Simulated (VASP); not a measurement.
Wanted: the native input for a VASP 6.6.1 run.

```
Task                   : single point
Functional             : PBE
Potentials or basis    : VASP PAW PBE potentials, release 64 (B, C)
Cutoff                 : 520 eV
k mesh                 : 2 × 2 × 2
Occupations            : gaussian, width 0.1 eV
Spin                   : no spin polarisation
Dipole correction      : no
Further INCAR settings : LREAL = Auto; ALGO = Normal; EDIFF = 1e-06; NBANDS = 165
```

The structure of BC31 (a cell with a defect) lies in POSCAR:

```
BC31
1.0
    7.1433410209      0.0000000000      0.0000000000
    0.0000000000      7.1433410209      0.0000000000
    0.0000000000      0.0000000000      7.1433410209
B C
2 62
Direct
    0.0169103716      0.0169103716     -0.0169103716
    0.8580896284      0.8580896284      0.1419103716
   -0.0002078190     -0.0002078190      0.4999336412
   -0.0002078190      0.5000663588      0.0002078190
    0.0007190413      0.4997249971      0.5002750029
    0.5000663588     -0.0002078190      0.0002078190
    0.4997249971      0.0007190413      0.5002750029
    0.4997249971      0.4997249971     -0.0007190413
    0.5002159506      0.5002159506      0.4997840494
    0.0005882305      0.2516219570      0.2517906687
    0.0001103922      0.2512794769      0.7487205231
    0.0073671196      0.7483585049      0.2516414951
    0.0005882305      0.7482093313      0.7483780430
    0.4993717963      0.2508978467      0.2499317111
    0.4998117261      0.2500419464      0.7499580536
    0.5002709382      0.7502878642      0.2497121358
    0.4993717963      0.7500682889      0.7491021533
    0.2516219570      0.0005882305      0.2517906687
    0.2512794769      0.0001103922      0.7487205231
    0.2508978467      0.4993717963      0.2499317111
    0.2500419464      0.4998117261      0.7499580536
    0.7483585049      0.0073671196      0.2516414951
    0.7482093313      0.0005882305      0.7483780430
    0.7502878642      0.5002709382      0.2497121358
    0.7500682889      0.4993717963      0.7491021533
    0.2512794769      0.2512794769     -0.0001103922
    0.2500419464      0.2500419464      0.5001882739
    0.2516219570      0.7482093313     -0.0005882305
    0.2508978467      0.7500682889      0.5006282037
    0.7482093313      0.2516219570     -0.0005882305
    0.7500682889      0.2508978467      0.5006282037
    0.7483585049      0.7483585049     -0.0073671196
    0.7502878642      0.7502878642      0.4997290618
    0.1266414951      0.1266414951      0.1323671196
    0.1247121358      0.1247121358      0.6252709382
    0.1267906687      0.6233780430      0.1255882305
    0.1249317111      0.6241021533      0.6243717963
    0.6233780430      0.1267906687      0.1255882305
    0.6241021533      0.1249317111      0.6243717963
    0.6237205231      0.6237205231      0.1251103922
    0.6249580536      0.6249580536      0.6248117261
    0.1249317111      0.3756282037      0.3758978467
    0.1247121358      0.3747290618      0.8752878642
    0.1267906687      0.8744117695      0.3766219570
    0.1266414951      0.8676328804      0.8733585049
    0.6249580536      0.3751882739      0.3750419464
    0.6241021533      0.3756282037      0.8750682889
    0.6237205231      0.8748896078      0.3762794769
    0.6233780430      0.8744117695      0.8732093313
    0.3756282037      0.1249317111      0.3758978467
    0.3747290618      0.1247121358      0.8752878642
    0.3751882739      0.6249580536      0.3750419464
    0.3756282037      0.6241021533      0.8750682889
    0.8744117695      0.1267906687      0.3766219570
    0.8676328804      0.1266414951      0.8733585049
    0.8748896078      0.6237205231      0.3762794769
    0.8744117695      0.6233780430      0.8732093313
    0.3752750029      0.3752750029      0.1257190413
    0.3747840494      0.3747840494      0.6252159506
    0.3749336412      0.8752078190      0.1247921810
    0.3752750029      0.8742809587      0.6247249971
    0.8752078190      0.3749336412      0.1247921810
    0.8742809587      0.3752750029      0.6247249971
    0.8752078190      0.8752078190      0.6250663588
```

These files were run (other wordings do the same):

INCAR

```
PREC = Accurate
ENCUT = 520
EDIFF = 1E-6
ISMEAR = 0
SIGMA = 0.1
LREAL = Auto
LASPH = True
NELM = 80
ALGO = Normal
ISIF = 2
LWAVE = False
LCHARG = True
GGA = PE
LELF = True
LVHAR = True
NBANDS = 165
```

KPOINTS

```
Automatic mesh
0
Gamma
  2 2 2
```

Potentials or basis: VASP PAW PBE potentials, release 64 (B, C).

The run is started by

```bash
$ cat potpaw_PBE.64/B/POTCAR potpaw_PBE.64/C/POTCAR > POTCAR
$ mpirun -np 1 vasp_std > vasp.out
```

Results of the run:

```yaml
Pressure: 5.5 GPa
Largest_force: 0.010 eV/Å
Band_gap_on_the_k_mesh: 0.63 eV
```

Caveat: the k points lie up to 0.44 Å⁻¹ apart.

It took 4.6 min on 1 thread of Intel(R) Xeon(R) 6975P-C (Granite Rapids) (shared host), peak memory 0.45 GiB.
